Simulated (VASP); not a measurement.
Write the native input for VASP 6.6.1 that does the following.

| Property | Result |
| --- | --- |
| Task | single point |
| Functional | LDA |
| Potentials or basis | VASP PAW LDA potentials, release 64 (S, W_sv) |
| Cutoff | 400 eV |
| k mesh | 12 × 12 × 1 |
| Occupations | gaussian, width 0.03 eV |
| Spin | no spin polarisation |
| Dipole correction | yes |
| Further INCAR settings | ALGO = Normal; EDIFF = 1e-06; NBANDS = 20; NELMDL = -8 |

The structure of WS2 lies in POSCAR:

```
WS2
1.0
    3.1258071052      0.0000000000      0.0000000000
   -1.5629035526      2.7070283604      0.0000000000
    0.0000000000      0.0000000000     30.0800000023
S W
2 1
Direct
    0.6666666667      0.3333333333      0.2330324592
    0.6666666667      0.3333333333      0.3367813706
    0.3333333333      0.6666666667      0.2849069149
```

One way to write it, as run:

INCAR

```
PREC = Accurate ; ENCUT = 400
EDIFF = 1E-6 ; ISMEAR = 0
SIGMA = 0.03 ; LREAL = F
LASPH = T ; NELM = 120
ALGO = Normal ; ISIF = 2
LWAVE = F ; LCHARG = F
LDIPOL = T ; IDIPOL = 3
DIPOL = 0.5 0.5 0.285 ; NBANDS = 20
GGA_COMPAT = F ; NELMDL = -8
```

KPOINTS

```
regular mesh
0
Gamma
  12 12 1
```

Potentials or basis: VASP PAW LDA potentials, release 64 (S, W_sv).

The run is started by

```bash
$ cat potpaw_LDA.64/S/POTCAR potpaw_LDA.64/W_sv/POTCAR > POTCAR
$ mpirun -np 1 vasp_std > vasp.out
```

It gave:

- Largest force: 0.049 eV/Å
- Band gap on the k mesh: 2.00 eV

Caveat: spin-orbit coupling is left out, which moves the levels of the heavy elements.

Wall time 78 s on 1 thread of Intel Xeon 8481C (shared host), peak memory 0.24 GiB.
